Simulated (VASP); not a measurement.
# SiC in VASP: single point with PBE+D3(BJ)

Aim: the single point of SiC with PBE+D3(BJ).

All numbers are computed with VASP 6.6.1; they aren't measurements. Logs are shortened: lines on timing, memory, paths and dates and some standing lists are left out, and cuts for length are marked.

## 1. The cell of the first run

The cell holds a slab with vacuum, 2 atoms: a = 3.149 Å, b = 3.149 Å, c = 18.200 Å, α = 90.00°, β = 90.00°, γ = 120.00°.

## 2. Single point, PBE+D3(BJ)

INCAR reads:

```
SYSTEM = SiC
PREC     = Accurate       ! precision mode
ENCUT    = 520            ! plane-wave cutoff, eV
EDIFF    = 1E-6           ! SCF threshold, eV
ISMEAR   = 0              ! smearing method
SIGMA    = 0.04           ! smearing width, eV
LREAL    = .False.        ! projectors in reciprocal space
LASPH    = .True.         ! aspherical terms in the spheres
NELM     = 120            ! most SCF steps
ALGO     = Normal         ! electronic algorithm
ISIF     = 2              ! what is computed and relaxed
LWAVE    = .False.        ! write WAVECAR
LCHARG   = .False.        ! write CHGCAR
LDIPOL   = .True.       
IDIPOL   = 3            
DIPOL    = 0.5 0.5 0.606
GGA      = PE             ! functional
IVDW     = 12             ! dispersion correction
NBANDS   = 11             ! bands
GGA_COMPAT= .False.      
NELMDL   = -8
```

KPOINTS reads:

```
Automatic mesh
0
Gamma
  12 12 1
  0 0 0
```

POSCAR reads:

```
SiC
1.0
    3.1488879076      0.0000000000      0.0000000000
   -1.5744439538      2.7270169217      0.0000000000
    0.0000000000      0.0000000000     18.2000000000
Si C
1 1
Direct
    0.0000000000      0.0000000000      0.6058243204
    0.6666666667      0.3333333333      0.6060828402
```

Potentials or basis: VASP PAW PBE potentials, release 64 (Si, C).

On the command line:

```console
$ cat potpaw_PBE.64/Si/POTCAR potpaw_PBE.64/C/POTCAR > POTCAR
$ mpirun -np 1 vasp_std > vasp.out
```

OUTCAR:

```text
SYSTEM = SiC
   PREC = Accurate
   ENCUT = 520
   EDIFF = 1E-6
   ISMEAR = 0
   LREAL = .False.
   LASPH = .True.
   NELM = 120
   ISIF = 2
   GGA = PE
   IVDW = 12
   NELMDL = -8
 IVDW          = 12

 ion  position               nearest neighbor table
   1  0.000  0.000  0.606-   2 1.82   2 1.82   2 1.82
   2  0.667  0.333  0.606-   1 1.82   1 1.82   1 1.82

  LATTYP: Found a hexagonal cell.
 ALAT       =     3.1488879076
 C/A-ratio  =     5.7798183149

  Lattice vectors:

 A1 = (   3.1488879076,   0.0000000000,   0.0000000000)
 A2 = (  -1.5744439538,   2.7270169217,   0.0000000000)
 A3 = (   0.0000000000,   0.0000000000,  18.2000000000)

Analysis of symmetry for initial positions (statically):
=====================================================================
 Subroutine PRICEL returns:
 Original cell was already a primitive cell.

 Routine SETGRP: Setting up the symmetry group for a
 hexagonal supercell.

 Subroutine GETGRP returns: Found  6 space group operations
 (whereof  6 operations were pure point group operations)
 out of a pool of 24 trial point group operations.

The static configuration has the point symmetry C_3v.

Analysis of symmetry for dynamics (positions and initial velocities):
=====================================================================
 Subroutine PRICEL returns:
 Original cell was already a primitive cell.

 Routine SETGRP: Setting up the symmetry group for a
 hexagonal supercell.

 Subroutine GETGRP returns: Found  6 space group operations
 (whereof  6 operations were pure point group operations)
 out of a pool of 24 trial point group operations.

The dynamic configuration has the point symmetry C_3v.

 Subroutine INISYM returns: Found  6 space group operations
 (whereof  6 operations are pure point group operations),
 and found     1 'primitive' translations

----------------------------------------------------------------------------------------

                                     Primitive cell

  volume of cell :     156.2847

  direct lattice vectors                    reciprocal lattice vectors
     3.148887908  0.000000000  0.000000000     0.317572435  0.183350531  0.000000000
    -1.574443954  2.727016922  0.000000000     0.000000000  0.366701062  0.000000000
     0.000000000  0.000000000 18.200000000     0.000000000  0.000000000  0.054945055

  length of vectors
     3.148887908  3.148887908 18.200000000     0.366701062  0.366701062  0.054945055

  position of ions in fractional coordinates (direct lattice)
     0.000000000  0.000000000  0.605824320
     0.666666667  0.333333333  0.606082840

  ion indices of the primitive-cell ions
   primitive index   ion index
                 1           1
                 2           2

----------------------------------------------------------------------------------------

 KPOINTS: Automatic mesh

Automatic generation of k-mesh.
 Grid dimensions read from file:
 generate k-points for:   12   12    1

 Generating k-lattice:

  Cartesian coordinates                     Fractional coordinates (reciprocal lattice)
     0.026464370  0.015279211  0.000000000     0.083333333  0.000000000  0.000000000
     0.000000000  0.030558422  0.000000000     0.000000000  0.083333333  0.000000000
     0.000000000  0.000000000  0.054945055     0.000000000  0.000000000  1.000000000

  Length of vectors
     0.030558422  0.030558422  0.054945055

  Shift w.r.t. Gamma in fractional coordinates (k-lattice)
     0.000000000  0.000000000  0.000000000

 Subroutine IBZKPT returns following result:
 ===========================================

 Found     19 irreducible k-points:

 Following reciprocal coordinates:
            Coordinates               Weight
  0.000000  0.000000  0.000000      1.000000
  0.083333 -0.000000  0.000000      6.000000
  0.166667 -0.000000  0.000000      6.000000
  0.250000 -0.000000  0.000000      6.000000
  0.333333  0.000000  0.000000      6.000000
  0.416667 -0.000000  0.000000      6.000000
[... 11 lines left out ...]
  0.333333  0.250000  0.000000     12.000000
  0.333333  0.333333  0.000000      2.000000
   k-points           NKPTS =     19   k-points in BZ     NKDIM =     19   number of bands    NBANDS=     11
   number of dos      NEDOS =    301   number of ions     NIONS =      2
   total plane-waves  NPLWV =  80640
   dimension x,y,z NGX =    24 NGY =   24 NGZ =  140
   dimension x,y,z NGXF=    48 NGYF=   48 NGZF=  280
   ions per type =               1   1
   NGX,Y,Z   is equivalent  to a cutoff of  12.67, 12.67, 12.79 a.u.
   NGXF,Y,Z  is equivalent  to a cutoff of  25.34, 25.34, 25.58 a.u.
 SYSTEM =  SiC
   PREC   = accura    normal or accurate (medium, high low for compatibility)
   ISTART =      0    job   : 0-new  1-cont  2-samecut
   ICHARG =      2    charge: 1-file 2-atom 10-const
   ISPIN  =      1    spin polarized calculation?
   LNONCOLLINEAR =      F non collinear calculations
   LSORBIT =      F    spin-orbit coupling
   LASPH  =      T    aspherical Exc in radial PAW
   ENCUT  =  520.0 eV  38.22 Ry    6.18 a.u.   5.85  5.85 33.84*2*pi/ulx,y,z
   NELM   =    120;   NELMIN=  2; NELMDL= -8     # of ELM steps
   EDIFF  = 0.1E-05   stopping-criterion for ELM
   LREAL  =      F    real-space projection
   EDIFFG = 0.1E-04   stopping-criterion for IOM
   NSW    =      0    number of steps for IOM
   IBRION =     -1    ionic relax: 0-MD 1-quasi-New 2-CG
   NFREE  =      0    steps in history (QN), initial steepest desc. (CG)
   ISIF   =      2    stress and relaxation
   ISYM   =      2    0-nonsym 1-usesym 2-fastsym
   POTIM  = 0.5000    time-step for ionic-motion
   TEBEG  =    0.0;   TEEND  =   0.0 temperature during run
   PSTRESS=    0.0 pullay stress
   NELECT =       8.0000    total number of electrons
   NUPDOWN=      -1.0000    fix difference up-down
   EMIN   =  10.00;   EMAX   =-10.00  energy-range for DOS
   EFERMI =   0.00;   METHOD = LEGACY
   ISMEAR =     0;   SIGMA  =   0.04  broadening in eV -4-tet -1-fermi 0-gaus
   EFERMI_NEDOS =   21; number of points for ismear=-14 and -15
   IALGO  =     38    algorithm
   IMIX   =      4    mixing-type and parameters
     AMIX     =   0.40;   BMIX     =  1.00
     AMIX_MAG =   1.60;   BMIX_MAG =  1.00
  volume/ion in A,a.u.               =      78.14       527.33
  Fermi-wavevector in a.u.,A,eV,Ry     =   0.607854  1.148678  5.027171  0.369487
  Thomas-Fermi vector in A             =   1.662469
   LORBIT       =      0    0 simple, 1 ext, 2 COOP (PROOUT), +10 PAW based schemes
   GGA     = PE    functional components
   LHFCALC =     F    Hartree Fock is set to
   AEXX    =    0.0000 exact exchange contribution
   IVDW    =    12    specifies the selected vdW correction
   LEPSILON=     F    determine dielectric tensor
   LRPA    =     F    only Hartree local field effects (RPA)
 non-spin polarized calculation
 Gauss-broadening in eV      SIGMA  =   0.04
  energy-cutoff  :      520.00
  volume of cell :      156.28
 maximum number of plane-waves:      4230
 NGX is ok and might be reduce to    24
   NGX = 11   NGY = 11   NGZ = 67

 dipolmoment           0.000000      0.000000     -0.000000 electrons x Angstroem

 number of electron       8.0000001 magnetization

 dipolmoment           0.000000      0.000000      0.001056 electrons x Angstroem

 Free energy of the ion-electron system (eV)
  ---------------------------------------------------
  ext. energy  EPLUGINS =         0.00000000
  ---------------------------------------------------
  free energy    TOTEN  =       -14.02048763 eV

  energy without entropy =      -14.02048763  energy(sigma->0) =      -14.02048763

 E-fermi :  -3.0720     XC(G=0):  -2.3741

 val. band max:       -3.2725176384   @ k =   0.3333   0.3333   0.0000
 cond. band min:      -0.8826266296   @ k =   0.3333   0.3333   0.0000
 fundamental gap:      2.3898910087
 Fermi energy:        -3.0720033083

 k-point     1 :       0.0000    0.0000    0.0000
  band No.  band energies     occupation
      1     -16.7603      2.00000
      2      -6.8995      2.00000
      3      -4.6755      2.00000
      4      -4.6755      2.00000
      5      -0.3100      0.00000
      6       1.4868      0.00000
      7       1.7711      0.00000
      8       2.5161      0.00000
      9       3.1192      0.00000
     10       3.8683      0.00000
     11       3.8683      0.00000

 k-point     2 :       0.0833   -0.0000    0.0000
  band No.  band energies     occupation
      1     -16.6505      2.00000
      2      -6.7843      2.00000
      3      -5.1824      2.00000
      4      -4.8077      2.00000
      5      -0.1041      0.00000
      6       1.6090      0.00000
      7       1.9263      0.00000
      8       2.6826      0.00000
      9       3.2179      0.00000
     10       3.6404      0.00000
     11       4.2181      0.00000

 k-point     3 :       0.1667   -0.0000    0.0000
  band No.  band energies     occupation
      1     -16.3249      2.00000
      2      -6.4426      2.00000
      3      -6.3776      2.00000
      4      -5.1349      2.00000
      5       0.3339      0.00000
      6       1.9395      0.00000
      7       2.2571      0.00000
      8       2.7140      0.00000
      9       3.3755      0.00000
     10       3.7135      0.00000
     11       4.5267      0.00000

 k-point     4 :       0.2500   -0.0000    0.0000
  band No.  band energies     occupation
      1     -15.7974      2.00000
      2      -7.8245      2.00000
      3      -5.8885      2.00000
      4      -5.5217      2.00000
      5       0.6933      0.00000
      6       2.0206      0.00000
      7       2.2171      0.00000
      8       3.1945      0.00000
      9       3.2137      0.00000
     10       4.4370      0.00000
     11       4.6890      0.00000

 k-point     5 :       0.3333    0.0000    0.0000
  band No.  band energies     occupation
      1     -15.1043      2.00000
      2      -9.2690      2.00000
      3      -5.8588      2.00000
      4      -5.1603      2.00000
      5       0.6044      0.00000
      6       0.9484      0.00000
      7       2.7129      0.00000
      8       3.8737      0.00000
      9       4.1574      0.00000
     10       5.3830      0.00000
     11       5.5029      0.00000
[... 141 lines left out ...]
 k-point    16 :       0.4167    0.1667    0.0000
  band No.  band energies     occupation
      1     -13.7250      2.00000
      2     -10.8368      2.00000
      3      -7.5169      2.00000
      4      -3.6912      2.00000
      5      -0.7784      0.00000
      6       2.0162      0.00000
      7       4.7531      0.00000
      8       4.7864      0.00000
      9       6.1649      0.00000
     10       6.9700      0.00000
     11       7.2235      0.00000

 k-point    17 :       0.2500    0.2500    0.0000
  band No.  band energies     occupation
      1     -14.1500      2.00000
      2      -9.9802      2.00000
      3      -7.8706      2.00000
      4      -4.1402      2.00000
      5      -0.0440      0.00000
      6       2.7723      0.00000
      7       4.0534      0.00000
      8       4.4009      0.00000
      9       5.4792      0.00000
     10       5.6500      0.00000
     11       6.0640      0.00000

 k-point    18 :       0.3333    0.2500    0.0000
  band No.  band energies     occupation
      1     -13.5993      2.00000
      2     -10.5375      2.00000
      3      -8.3567      2.00000
      4      -3.5335      2.00000
      5      -0.6985      0.00000
      6       3.1682      0.00000
      7       3.9573      0.00000
      8       4.8506      0.00000
      9       6.5590      0.00000
     10       6.8477      0.00000
     11       7.2300      0.00000

 k-point    19 :       0.3333    0.3333    0.0000
  band No.  band energies     occupation
      1     -13.3805      2.00000
      2     -10.5580      2.00000
      3      -8.7950      2.00000
      4      -3.2725      2.00000
      5      -0.8826      0.00000
      6       3.5793      0.00000
      7       3.6542      0.00000
      8       5.2862      0.00000
      9       7.0419      0.00000
     10       7.9624      0.00000
     11       8.0570      0.00000

------------------------ aborting loop because EDIFF is reached ----------------------------------------

 vacuum level on the upper side and lower side of the slab       (xc-potential included)        -0.179        -0.204

 Edisp (eV)   -0.23813

 E8    (eV) :    -0.0946

  FORCE on cell =-STRESS in cart. coord.  units (eV):
  Direction    XX          YY          ZZ          XY          YZ          ZX
  --------------------------------------------------------------------------------------
  -------------------------------------------------------------------------------------
  Total      -2.05877    -2.05877    -0.00695     0.00000     0.00000    -0.00000
  in kB     -21.10583   -21.10583    -0.07120     0.00000     0.00000    -0.00000
  external pressure =      -14.09 kB  Pullay stress =        0.00 kB

 VOLUME and BASIS-vectors are now :
 -----------------------------------------------------------------------------
  energy-cutoff  :      520.00
  volume of cell :      156.28
      direct lattice vectors                 reciprocal lattice vectors
     3.148887908  0.000000000  0.000000000     0.317572435  0.183350531  0.000000000
    -1.574443954  2.727016922  0.000000000     0.000000000  0.366701062  0.000000000
     0.000000000  0.000000000 18.200000000     0.000000000  0.000000000  0.054945055

 POSITION                                       TOTAL-FORCE (eV/Angst)
 -----------------------------------------------------------------------------------
      0.00000      0.00000     11.02600         0.000000     -0.000000      0.027377
      1.57444      0.90901     11.03071        -0.000000      0.000000     -0.027377
 -----------------------------------------------------------------------------------
    total drift:                               -0.000000      0.000000     -0.000024

  FREE ENERGIE OF THE ION-ELECTRON SYSTEM (eV)
  ---------------------------------------------------
  free  energy   TOTEN  =       -14.2586158066 eV

  energy  without entropy=      -14.2586158066  energy(sigma->0) =      -14.25861581

 vacuum level on the upper side and lower side of the slab         1.673         1.648
```

Wall time 55 s (1 thread of AMD EPYC 7R43 (Zen 3), shared host); peak memory 0.25 GiB.

Results:

- Free energy: -14.2586 eV
- Largest force: 0.027 eV/Å
- Band gap on the k mesh: 2.39 eV
- Dispersion energy per atom: -0.119 eV

Forces on the atoms (eV/Å):
```
Si   0.000  0.000  0.027
C    0.000  0.000 -0.027
```
